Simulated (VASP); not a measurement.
# SrO (R-3m) in VASP: further runs

Runs on SrO. Level: PBE. Tasks: relaxation of shape and atoms at fixed volume.

Everything below comes from runs of VASP 6.6.1. Logs are shortened: lines on timing, memory, paths and dates and some standing lists are left out, and cuts for length are marked.

## (1) The cell of the first run

It takes space group R-3m (No. 166, trigonal). The conventional cell has a = 3.498 Å, b = 3.498 Å, c = 27.174 Å, α = 90.00°, β = 90.00°, γ = 120.00°. Sr (site symmetry -3m) has 6 O at 2.53 Å and 2 Sr at 3.05 Å within 3.3 Å. Within 3.3 Å of Sr (site symmetry 3m) lie 6 O at 2.50 to 2.53 Å and 1 Sr at 3.05 Å. O (site symmetry -3m) has 6 Sr at 2.50 Å within 3.3 Å. O (site symmetry 3m) has 6 Sr at 2.53 Å within 3.3 Å.

## (2) Relaxation of shape and atoms at fixed volume, PBE (16.00 Å³/atom)

File INCAR:

```
SYSTEM = SrO
PREC = Accurate
ENCUT = 600
EDIFF = 1E-7
ISMEAR = 0
SIGMA = 0.02
LREAL = .FALSE.
LASPH = .TRUE.
NELM = 100
ALGO = Normal
ISIF = 4
LWAVE = .FALSE.
LCHARG = .FALSE.
GGA = PE
IBRION = 2
NSW = 50
EDIFFG = -0.01
```

File KPOINTS:

```
regular mesh
0
G
  6 6 6
  0 0 0
```

File POSCAR:

```
SrO
1.0
    1.7491611669      1.0098786705      9.0579907725
   -1.7491611669      1.0098786705      9.0579907725
    0.0000000000     -2.0197573411      9.0579907725
Sr O
3 3
Direct
    0.5000000000      0.5000000000      0.5000000000
    0.6122544919      0.6122544919      0.6122544919
    0.3877455081      0.3877455081      0.3877455081
    0.0000000000      0.0000000000      0.0000000000
    0.7771380600      0.7771380600      0.7771380600
    0.2228619400      0.2228619400      0.2228619400
```

Potentials or basis: VASP PAW PBE potentials, release 64 (Sr_sv, O).

Launch:

```bash
> cat potpaw_PBE.64/Sr_sv/POTCAR potpaw_PBE.64/O/POTCAR > POTCAR
> mpirun -np 1 vasp_std > vasp.out
```

OUTCAR:

```text
SYSTEM = SrO
   PREC = Accurate
   ENCUT = 600
   EDIFF = 1E-7
   ISMEAR = 0
   LREAL = .FALSE.
   LASPH = .TRUE.
   NELM = 100
   ISIF = 4
   GGA = PE
   IBRION = 2
   NSW = 50
   EDIFFG = -0.01

 ion  position               nearest neighbor table
   1  0.500  0.500  0.500-   6 2.53   5 2.53   6 2.53   6 2.53   5 2.53   5 2.53   3 3.05   2 3.05
                             3 4.64   2 4.64   3 4.64   2 4.64   3 4.64   2 4.64   2 4.64   3 4.64
   2  0.612  0.612  0.612-   4 2.50   4 2.50   4 2.50   6 2.53   6 2.53   6 2.53   1 3.05   3 3.58
                             3 3.58   3 3.58   1 4.64   1 4.64   1 4.64   1 4.64   1 4.64   1 4.64
   3  0.388  0.388  0.388-   4 2.50   4 2.50   4 2.50   5 2.53   5 2.53   5 2.53   1 3.05   2 3.58
                             2 3.58   2 3.58   1 4.64   1 4.64   1 4.64   1 4.64   1 4.64   1 4.64
   4  0.000  0.000  0.000-   2 2.50   3 2.50   2 2.50   2 2.50   3 2.50   3 2.50
   5  0.777  0.777  0.777-   3 2.53   3 2.53   3 2.53   1 2.53   1 2.53   1 2.53
   6  0.223  0.223  0.223-   2 2.53   2 2.53   2 2.53   1 2.53   1 2.53   1 2.53

  LATTYP: Found a trigonal (rhomboedric) cell.
 ALAT       =     9.2804426916
 COS(alpha) =     0.9289519336

  Lattice vectors:

 A1 = (   1.7491611669,   1.0098786705,   9.0579907725)
 A2 = (  -1.7491611669,   1.0098786705,   9.0579907725)
 A3 = (   0.0000000000,  -2.0197573411,   9.0579907725)

Analysis of symmetry for initial positions (statically):
=====================================================================
 Subroutine PRICEL returns:
 Original cell was already a primitive cell.

 Routine SETGRP: Setting up the symmetry group for a
 trigonal (rhombohedral) supercell.

 Subroutine GETGRP returns: Found 12 space group operations
 (whereof 12 operations were pure point group operations)
 out of a pool of 12 trial point group operations.

The static configuration has the point symmetry D_3d.

Analysis of symmetry for dynamics (positions and initial velocities):
=====================================================================
 Subroutine PRICEL returns:
 Original cell was already a primitive cell.

 Routine SETGRP: Setting up the symmetry group for a
 trigonal (rhombohedral) supercell.

 Subroutine GETGRP returns: Found 12 space group operations
 (whereof 12 operations were pure point group operations)
 out of a pool of 12 trial point group operations.

The dynamic configuration has the point symmetry D_3d.

 Subroutine INISYM returns: Found 12 space group operations
 (whereof 12 operations are pure point group operations),
 and found     1 'primitive' translations

----------------------------------------------------------------------------------------

                                     Primitive cell

  volume of cell :      96.0024

  direct lattice vectors                    reciprocal lattice vectors
     1.749161167  1.009878671  9.057990773     0.285851304  0.165036327  0.036799920
    -1.749161167  1.009878671  9.057990773    -0.285851304  0.165036327  0.036799920
     0.000000000 -2.019757341  9.057990773     0.000000000 -0.330072654  0.036799920

  length of vectors
     9.280442692  9.280442692  9.280442692     0.332117737  0.332117737  0.332117737

  position of ions in fractional coordinates (direct lattice)
     0.500000000  0.500000000  0.500000000
     0.612254492  0.612254492  0.612254492
     0.387745508  0.387745508  0.387745508
     0.000000000  0.000000000  0.000000000
     0.777138060  0.777138060  0.777138060
     0.222861940  0.222861940  0.222861940

  ion indices of the primitive-cell ions
   primitive index   ion index
                 1           1
                 2           2
                 3           3
[... 86 lines left out ...]
   NELECT =      48.0000    total number of electrons
   NUPDOWN=      -1.0000    fix difference up-down
   EMIN   =  10.00;   EMAX   =-10.00  energy-range for DOS
   EFERMI =   0.00;   METHOD = LEGACY
   ISMEAR =     0;   SIGMA  =   0.02  broadening in eV -4-tet -1-fermi 0-gaus
   EFERMI_NEDOS =   21; number of points for ismear=-14 and -15
   IALGO  =     38    algorithm
   IMIX   =      4    mixing-type and parameters
     AMIX     =   0.40;   BMIX     =  1.00
     AMIX_MAG =   1.60;   BMIX_MAG =  1.00
  volume/ion in A,a.u.               =      16.00       107.98
  Fermi-wavevector in a.u.,A,eV,Ry     =   1.299355  2.455425 22.971039  1.688324
  Thomas-Fermi vector in A             =   2.430624
   LORBIT       =      0    0 simple, 1 ext, 2 COOP (PROOUT), +10 PAW based schemes
   GGA     = PE    functional components
   LHFCALC =     F    Hartree Fock is set to
   AEXX    =    0.0000 exact exchange contribution
   IVDW    =     0    specifies the selected vdW correction
   LEPSILON=     F    determine dielectric tensor
   LRPA    =     F    only Hartree local field effects (RPA)
 conjugate gradient relaxation of ions
 non-spin polarized calculation
 Gauss-broadening in eV      SIGMA  =   0.02
  energy-cutoff  :      600.00
  volume of cell :       96.00
 maximum number of plane-waves:      3224
 NGX is ok and might be reduce to    80

--------------------------------------- Ionic step        1  -------------------------------------------

 number of electron      47.9999996 magnetization

 Free energy of the ion-electron system (eV)
  ---------------------------------------------------
  ext. energy  EPLUGINS =         0.00000000
  ---------------------------------------------------
  free energy    TOTEN  =       -35.24269903 eV

  energy without entropy =      -35.24269903  energy(sigma->0) =      -35.24269903

------------------------ aborting loop because EDIFF is reached ----------------------------------------

  FORCE on cell =-STRESS in cart. coord.  units (eV):
  Direction    XX          YY          ZZ          XY          YZ          ZX
  --------------------------------------------------------------------------------------
  -------------------------------------------------------------------------------------
  Total        6.0472694      6.0472694      6.3290366      0.0000000     -0.0000000      0.0000000
  in kB      100.9224415    100.9224415    105.6248340      0.0000000     -0.0000000      0.0000000
  external PRESSURE =     102.4899057 kB  Pullay stress =       0.0000000 kB

 VOLUME and BASIS-vectors are now :
 -----------------------------------------------------------------------------
  energy-cutoff  :      600.00
  volume of cell :       96.00
      direct lattice vectors                 reciprocal lattice vectors
     1.749161167  1.009878671  9.057990773     0.285851304  0.165036327  0.036799920
    -1.749161167  1.009878671  9.057990773    -0.285851304  0.165036327  0.036799920
     0.000000000 -2.019757341  9.057990773     0.000000000 -0.330072654  0.036799920

 POSITION                                       TOTAL-FORCE (eV/Angst)
 -----------------------------------------------------------------------------------
      0.00000     -0.00000     13.58699         0.000000      0.000000      0.000000
      0.00000     -0.00000     16.63739         0.000000      0.000000     -0.023199
      0.00000     -0.00000     10.53659         0.000000     -0.000000      0.023199
      0.00000      0.00000      0.00000         0.000000      0.000000      0.000000
      0.00000     -0.00000     21.11793         0.000000      0.000000     -0.000174
      0.00000     -0.00000      6.05604         0.000000     -0.000000      0.000174
 -----------------------------------------------------------------------------------
    total drift:                                0.000000     -0.000000      0.000000

  FREE ENERGIE OF THE ION-ELECTRON SYSTEM (eV)
  ---------------------------------------------------
  free  energy   TOTEN  =       -35.2426990279 eV

  energy  without entropy=      -35.2426990279  energy(sigma->0) =      -35.24269903

--------------------------------------- Ionic step        2  -------------------------------------------

 number of electron      47.9999996 magnetization

 Free energy of the ion-electron system (eV)
  ---------------------------------------------------
  ext. energy  EPLUGINS =         0.00000000
  ---------------------------------------------------
  free energy    TOTEN  =       -35.24299114 eV

  energy without entropy =      -35.24299114  energy(sigma->0) =      -35.24299114

 E-fermi :   2.1605     XC(G=0): -10.3104

 val. band max:        2.0584415790   @ k =   0.0000   0.0000   0.0000
 cond. band min:       5.5288265478   @ k =   0.5000   0.5000   0.0000
 fundamental gap:      3.4703849687
 Fermi energy:         2.1604847937

 k-point     1 :       0.0000    0.0000    0.0000
  band No.  band energies     occupation
      1     -30.4778      2.00000
      2     -30.2818      2.00000
      3     -30.2768      2.00000
      4     -14.7686      2.00000
      5     -14.7233      2.00000
      6     -13.1733      2.00000
[... 733 lines left out ...]
     27       8.4212      0.00000
     28       8.7773      0.00000

 [... further k-points ...]

------------------------ aborting loop because EDIFF is reached ----------------------------------------

  FORCE on cell =-STRESS in cart. coord.  units (eV):
  Direction    XX          YY          ZZ          XY          YZ          ZX
  --------------------------------------------------------------------------------------
  -------------------------------------------------------------------------------------
  Total        6.1120029      6.1120029      6.1697781     -0.0000000     -0.0000000      0.0000000
  in kB      102.0027738    102.0027738    102.9669808     -0.0000000     -0.0000000      0.0000000
  external PRESSURE =     102.3241761 kB  Pullay stress =       0.0000000 kB

 VOLUME and BASIS-vectors are now :
 -----------------------------------------------------------------------------
  energy-cutoff  :      600.00
  volume of cell :       96.00
      direct lattice vectors                 reciprocal lattice vectors
     1.747841236  1.009116608  9.071676728     0.286067172  0.165160959  0.036744402
    -1.747841236  1.009116608  9.071676728    -0.286067172  0.165160959  0.036744402
    -0.000000000 -2.018233216  9.071676728     0.000000000 -0.330321918  0.036744402

 POSITION                                       TOTAL-FORCE (eV/Angst)
 -----------------------------------------------------------------------------------
     -0.00000     -0.00000     13.60752        -0.000000      0.000000     -0.000000
     -0.00000     -0.00000     16.66140         0.000000      0.000000     -0.008811
     -0.00000     -0.00000     10.55363        -0.000000     -0.000000      0.008811
     -0.00000     -0.00000      0.00000         0.000000     -0.000000     -0.000000
     -0.00000     -0.00000     21.14983        -0.000000     -0.000000      0.007314
     -0.00000     -0.00000      6.06520         0.000000      0.000000     -0.007314
 -----------------------------------------------------------------------------------
    total drift:                                0.000000      0.000000     -0.000000

  FREE ENERGIE OF THE ION-ELECTRON SYSTEM (eV)
  ---------------------------------------------------
  free  energy   TOTEN  =       -35.2429911372 eV

  energy  without entropy=      -35.2429911372  energy(sigma->0) =      -35.24299114

 reached required accuracy - stopping structural energy minimisation
```

Wall time 31 min (1 thread of Intel Xeon Platinum 8488C (Sapphire Rapids), shared host); peak memory 1 GiB.

What came out:

```yaml
Free_energy: -35.2430 eV
Energy_gained_by_relaxing: 0.0 meV/atom
Ionic_steps: 2
Pressure_after_relaxing: 10.2 GPa
Largest_force_after_relaxing: 0.009 eV/Å
Band_gap_on_the_k_mesh: 3.47 eV (least direct gap 3.53 eV)
```

Forces in eV/Å, atoms in the order of the input:
```
Sr   0.000  0.000  0.000
Sr   0.000  0.000 -0.009
Sr   0.000  0.000  0.009
O    0.000  0.000  0.000
O    0.000  0.000  0.007
O    0.000  0.000 -0.007
```

The path:
| step | energy change (eV) | largest force (eV/Å) | pressure (GPa) | volume (Å³) |
| --- | --- | --- | --- | --- |
| 1 | 0.0000 | 0.0232 | 10.25 | 96.00 |
| 2 | -0.0003 | 0.0088 | 10.23 | 96.00 |

Final structure:
```yaml
crystal:
  lattice:
    - [1.74784, 1.00912, 9.07168]
    - [-1.74784, 1.00912, 9.07168]
    - [0.00000, -2.01823, 9.07168]
  atoms:
    - { symbol: Sr, position: [0.50000, 0.50000, 0.50000] }
    - { symbol: Sr, position: [0.61221, 0.61221, 0.61221] }
    - { symbol: Sr, position: [0.38779, 0.38779, 0.38779] }
    - { symbol: O, position: [0.00000, 0.00000, 0.00000] }
    - { symbol: O, position: [0.77714, 0.77714, 0.77714] }
    - { symbol: O, position: [0.22286, 0.22286, 0.22286] }
```

A k mesh can miss the band edges.

(Continued in part 2 of 2.)
